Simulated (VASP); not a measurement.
Crystal: TiTe.

```
CELL_PARAMETERS angstrom
0.00000 3.05960 3.05960
3.05960 0.00000 3.05960
3.05960 3.05960 0.00000
ATOMIC_POSITIONS crystal
Ti 0.00000 0.00000 0.00000
Te 0.50000 0.50000 0.50000
```

* Program: VASP 6.6.1
* Task: relaxation of cell and atoms
* Functional: PBE
* Potentials or basis: VASP PAW PBE potentials, release 64 (Ti_sv, Te)
* Cutoff: 500 eV
* k mesh: 5 × 5 × 5
* Occupations: fermi-dirac, width 0.1 eV
* Spin: collinear spin
* Starting moments: [1.6, 0.0] μB

At the start: pressure -7.3 GPa; volume 28.64 Å³/atom.

Question: Where does the relaxation end?

Answer: Over 7 steps the energy falls by 138.9 meV/atom and the volume is 22.62 Å³/atom (-21.0 %); space group Fm-3m (No. 225, to 0.1 Å) before and after; moment 0.00 μB per cell.

Step by step:
| step | energy change (eV) | largest force (eV/Å) | pressure (GPa) | volume (Å³) |
| --- | --- | --- | --- | --- |
| 1 | 0.0000 | 0.0000 | -7.35 | 57.28 |
| 2 | -0.2612 | 0.0000 | -2.80 | 47.07 |
| 3 | -0.2435 | 0.0000 | 4.80 | 42.84 |
| 4 | -0.2776 | 0.0000 | -0.22 | 45.38 |
| 5 | -0.2777 | 0.0000 | 0.14 | 45.16 |
| 6 | -0.2777 | 0.0000 | -0.09 | 45.30 |
| 7 | -0.2777 | 0.0000 | 0.00 | 45.24 |

Final structure:
```yaml
crystal:
  lattice:
    - [0.00000, 2.82818, 2.82818]
    - [2.82818, 0.00000, 2.82818]
    - [2.82818, 2.82818, 0.00000]
  atoms:
    - { symbol: Ti, position: [0.00000, 0.00000, 0.00000] }
    - { symbol: Te, position: [0.50000, 0.50000, 0.50000] }
```

Caveat: the volume moved by over 15 % at a fixed basis, so the end points are rough.

Timing: the PBE cell relaxation behind this (2 atoms in its input) took 1.8 min of wall time on one MPI rank of Intel Xeon (Emerald Rapids). Command: `mpirun -np 1 vasp_std > vasp.out`. The host was shared with other jobs, which can slow a run.
